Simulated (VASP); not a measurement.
Input of a VASP 6.6.1 run:

File POSCAR:

```
SiC
1.0
    3.1230000000      0.0000000000      0.0000000000
   -1.5615000000      2.7045973360      0.0000000000
    0.0000000000      0.0000000000     28.0000000000
C Si
1 1
Direct
    0.3333333333      0.6666666667      0.5127500000
    0.6666666667      0.3333333333      0.4872500000
```

Contents of INCAR.step1:

```
PREC     = Accurate       # precision mode
ENCUT    = 580            # plane-wave cutoff, eV
ISMEAR   = 0              # smearing method
SIGMA    = 0.02           # smearing width, eV
LREAL    = False          # projectors in reciprocal space
LASPH    = True           # aspherical terms in the spheres
NELM     = 120            # most SCF steps
LDIPOL   = True         
IDIPOL   = 3            
DIPOL    = 0.5 0.5 0.500
NBANDS   = 11             # bands
GGA      = PE             # functional
ALGO     = Normal         # electronic algorithm
EDIFF    = 1E-5           # SCF threshold, eV
LWAVE    = True           # write WAVECAR
LCHARG   = False          # write CHGCAR
GGA_COMPAT= False        
NELMDL   = -8
```

File INCAR.step2:

```
PREC     = Accurate       # precision mode
ENCUT    = 580            # plane-wave cutoff, eV
EDIFF    = 1E-6           # SCF threshold, eV
ISMEAR   = 0              # smearing method
SIGMA    = 0.02           # smearing width, eV
LREAL    = False          # projectors in reciprocal space
LASPH    = True           # aspherical terms in the spheres
NELM     = 120            # most SCF steps
ALGO     = Normal         # electronic algorithm
ISIF     = 2              # what is computed and relaxed
LWAVE    = False          # write WAVECAR
LCHARG   = False          # write CHGCAR
LDIPOL   = True         
IDIPOL   = 3            
DIPOL    = 0.5 0.5 0.500
METAGGA  = R2SCAN         # meta-GGA
LMIXTAU  = True         
NBANDS   = 11             # bands
ISTART   = 1            
GGA_COMPAT= False
```

File KPOINTS:

```
Automatic mesh
0
Gamma
  9 9 1
```

Potentials or basis: VASP PAW PBE potentials, release 64 (C, Si).

Command:

```bash
$ cat potpaw_PBE.64/C/POTCAR potpaw_PBE.64/Si/POTCAR > POTCAR
$ cp INCAR.step1 INCAR
$ mpirun -np 1 vasp_std > vasp.out
$ cp INCAR.step2 INCAR
$ mpirun -np 1 vasp_std > vasp.out
```

Problem. What does it give for the band gap on the k mesh?

Solution. 0.97 eV (least direct gap 1.24 eV).

Problem. Estimate the largest force.

Solution. 4.926 eV/Å.

Forces in eV/Å, atoms in the order of the input:
```
C    0.000  0.000 -4.926
Si   0.000  0.000  4.926
```

Caveat: the PAW data sets were made with another functional, which shifts forces and pressure a little.

Cost: the r2SCAN single point behind this (2 atoms in its input) took 2.6 min (wall time) on one MPI rank of Intel Xeon 6975P-C (Granite Rapids). The host was shared with other jobs, which can slow a run.
